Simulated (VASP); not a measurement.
The system is HfCo.

```
CELL_PARAMETERS angstrom
3.16400 0.00000 0.00000
0.00000 3.16400 0.00000
0.00000 0.00000 3.16400
ATOMIC_POSITIONS crystal
Hf 0.50000 0.50000 0.50000
Co 0.00000 0.00000 0.00000
```

Base run:

```yaml
Program: VASP 6.6.1
Functional: PBEsol
Potentials_or_basis: VASP PAW PBE potentials, release 64 (Hf_pv, Co)
Cutoff: 600 eV
k_mesh: 9 × 9 × 9
Occupations: fermi-dirac, width 0.1 eV
Spin: collinear spin, ferromagnetic start
Starting_moments: "[0.0, 2.5] μB"
```

Its results: pressure -8.9 GPa; net moment -0.41 μB per cell; site moments Hf +0.07; Co -0.50 μB.

**Question.** After a change of settings the same cell gave: pressure -8.5 GPa; net moment -0.60 μB per cell; site moments Hf +0.08; Co -0.70 μB. Which change was it?
A. k mesh from 9 × 9 × 9 to 7 × 7 × 7
B. k mesh from 9 × 9 × 9 to 2 × 2 × 2
C. k mesh from 9 × 9 × 9 to 4 × 4 × 4
D. k mesh from 9 × 9 × 9 to 3 × 3 × 3

**Answer.** A.

Caveats: the cell stands under tension; the PAW data sets were made with another functional, which shifts forces and pressure a little.

Run times: 5 timed runs behind this (PBEsol single point; inputs of 2 atoms) needed 36 s to 3 min of wall time each (median 57 s), on one MPI rank of Intel Xeon 8259CL. Launch command: `mpirun -np 1 vasp_std > vasp.out`. The hosts were shared with other jobs.
